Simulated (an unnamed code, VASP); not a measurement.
# Two plane-wave programs on AgSn2SeI3

File INCAR:

```
SYSTEM = AgSn2SeI3
PREC = Accurate
ENCUT = 600
EDIFF = 1E-6
ISMEAR = 0
SIGMA = 0.15
LREAL = .False.
LASPH = .True.
NELM = 80
ALGO = Normal
ISIF = 3
LWAVE = .False.
LCHARG = .False.
GGA = PE
IBRION = 2
NSW = 36
EDIFFG = -0.08
```

File KPOINTS:

```
regular mesh
0
Gamma
  2 2 3
  0 0 0
```

The input POSCAR:

```
AgSn2SeI3
1.0
    7.5374630800      0.0000000000      0.0000000000
   -3.7687315400      6.5276345000      0.0000000000
    0.0000000000      0.0000000000      4.8953090500
Ag Sn Se I
1 2 1 3
Direct
    0.0000000000      0.0000000000      0.0000000000
    0.3333333300      0.6666666700      0.5000000000
    0.6666666700      0.3333333300      0.5000000000
    0.0000000000      0.0000000000      0.5000000000
    0.5083576700      0.0000000000      0.5000000000
    0.0000000000      0.5083576700      0.5000000000
    0.4916423300      0.4916423300      0.5000000000
```

Input for the unnamed code:

```yaml
crystal:
  lattice:
    - [7.53746308, 0.0, 0.0]
    - [-3.76873154, 6.5276345, 0.0]
    - [0.0, 0.0, 4.89530905]
  atoms:
    - { symbol: Ag, position: [0.0, 0.0, 0.0] }
    - { symbol: Sn, position: [0.33333333, 0.66666667, 0.5] }
    - { symbol: Sn, position: [0.66666667, 0.33333333, 0.5] }
    - { symbol: Se, position: [0.0, 0.0, 0.5] }
    - { symbol: I, position: [0.50835767, 0.0, 0.5] }
    - { symbol: I, position: [0.0, 0.50835767, 0.5] }
    - { symbol: I, position: [0.49164233, 0.49164233, 0.5] }
basis:
  ecutwfc: 420
kpoints:
  mp_grid: { grid: [2, 2, 3] }
hamiltonian:
  xc: pbe
scf:
  occupations: { method: gaussian, width: 0.15 }
  lower_state_search: "off"
output:
  forces: true
  stress: true
  eigenvalues: true
relax:
  adjacent_minimum: "off"
  f_tol: 0.08
  max_steps: 16
  cell: { stress_tol: 0.8 }
```

Alike in both runs: task relaxation of cell and atoms; functional PBE; k mesh 2 × 2 × 3; occupations gaussian, width 0.15 eV; no spin polarisation.

```csv
,VASP,unnamed code
version,VASP 6.6.1,unnamed code
potentials or method,"VASP PAW PBE potentials, release 64 (Ag, Sn_d, Se, I), cutoff 600 eV","scalar-relativistic, plane waves, PAW"
valence electrons in the cell,66,114
```

|  | VASP | unnamed code | unnamed code less VASP |
| --- | --- | --- | --- |
| gap on the k mesh at the Fermi level, each at its own relaxed structure (eV) | none | none | - |
| relaxed volume (Å³/atom) | 64.57 | 58.50 | -6.078 |
| relaxed cell length with the largest relative difference (Å) | 10.438 | 9.923 | -0.5151 |

A gap of «none» marks a metal or a gap that the smearing closes. One of these differences is far larger than is usual between the two programs; its cause wasn't traced. VASP's potentials hold 66 valence electrons a cell and the unnamed code's 114, so a difference there can come from the potentials and not from the codes.

The k mesh is coarse, so the values compare programs but aren't converged. Neither program's run includes spin-orbit coupling. Noted on VASP's run: the volume moved by over 15 %.

Cost of the runs:

|  | unnamed code | VASP |
| --- | --- | --- |
| wall time | 164 s | not given |
| run on | 1 thread | 1 core |
| processor | Arm Neoverse V1 | Intel Xeon Platinum 8488C (Sapphire Rapids) |
| launch command | `dft run input.yaml --threads 1 --pin off --max-ram 2560MiB --backend cpu --events-out ev --progress --plain --runs-dir out` | `mpirun -np 1 vasp_std > vasp.out` |

Each time is that of a single run on a shared host, so it is rough. The unnamed code's time covers its whole relaxation, of 15 steps. The unnamed code was a development build.
